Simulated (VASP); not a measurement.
**CdF2: single point with r2SCAN**

CdF2:

```
CELL_PARAMETERS angstrom
0.00000 2.74068 2.74068
2.74068 0.00000 2.74068
2.74068 2.74068 0.00000
ATOMIC_POSITIONS crystal
Cd 0.50000 0.50000 0.50000
F 0.25000 0.25000 0.25000
F 0.75000 0.75000 0.75000
```

```json
{
 "Program": "VASP 6.6.1",
 "Task": "single point",
 "Functional": "r2SCAN",
 "Potentials or basis": "VASP PAW PBE potentials, release 64 (Cd, F)",
 "Cutoff": "660 eV",
 "k mesh": "8 × 8 × 8",
 "Occupations": "gaussian, width 0.02 eV",
 "Spin": "no spin polarisation",
 "Dipole correction": "no",
 "Further INCAR settings": "ALGO = Normal; EDIFF = 1e-06; NBANDS = 20"
}
```

```json
{
  "Pressure": "-4.6 GPa",
  "Band gap on the k mesh": "3.57 eV (least direct gap 4.14 eV)"
}
```

Levels at points of the mesh, in eV from the valence-band top:
```tsv
k point	band 9	band 10	band 11	band 12	band 13	band 14	band 15	band 16	band 17	band 18
(0.00, 0.00, 0.00)	-0.86	-0.86	-0.57	-0.57	-0.57	3.57	13.35	13.35	13.35	17.44
(0.50, 0.00, 0.00)	-2.06	-1.66	-1.66	-0.43	-0.43	7.58	9.52	15.12	15.12	18.58
(0.50, 0.50, 0.00)	-2.70	-2.70	-0.42	-0.09	-0.09	8.44	10.25	12.06	14.82	14.82
```

Wall time 46 s on 1 thread of Intel Xeon 8481C, on a shared host, peak memory 0.2 GiB.

Caveat: the cell stands under tension; the PAW data sets were made with another functional, which shifts forces and pressure a little. A k mesh can miss the band edges.
